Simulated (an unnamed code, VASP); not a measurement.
Zr in VASP and in the unnamed code

```
Zr
1.0
    -1.82810    1.82810    1.81000
     1.82810   -1.82810    1.81000
     1.82810    1.82810   -1.81000
Zr
1
Direct
  0.00000 0.00000 0.00000
```

Change from the starting cell: equal xx and yy strain of +1 %, PAW files.

Alike in both runs: task electric field gradients; functional LDA; k mesh 16 × 16 × 16; occupations fermi-dirac, width 0.03 eV; no spin polarisation.

|  | VASP | unnamed code |
| --- | --- | --- |
| version | VASP 6.6.1 | unnamed code |
| potentials or method | VASP PAW LDA potentials, release 64 (Zr_sv) | PAW with the unnamed code's default frozen-core files, scalar-relativistic |
| plane-wave cutoff (eV) | 520 | 420 |
| valence electrons in the cell | 12 | 12 |

```csv
,VASP,unnamed code,unnamed code less VASP
pressure (GPa),-10.8,-10.8,-0.06
"traceless stress, the component that is largest in VASP (GPa)",-0.17,-0.18,-0.004
size of Vzz on the site where it differs most (V/Å²),0.8,0.9,+0.01
```

LDA's correlation is that of Perdew and Zunger in VASP and of Perdew and Wang (1992) in the unnamed code.

Run times:

|  | VASP | unnamed code |
| --- | --- | --- |
| wall time | not given | 5.2 s |
| run on | 1 core | 1 thread |
| processor | Intel Xeon 6975P-C (Granite Rapids) | Arm Neoverse V2 |
| launch command | `mpirun -np 1 vasp_std > vasp.out` | `dft run input.yaml --threads 1 --pin off --max-ram 3072MiB --backend cpu --events-out ev --progress --plain --runs-dir out` |

Each run was timed once on a host shared with other jobs, which can slow it. A run may also have computed things that aren't shown. The unnamed code was a development build.
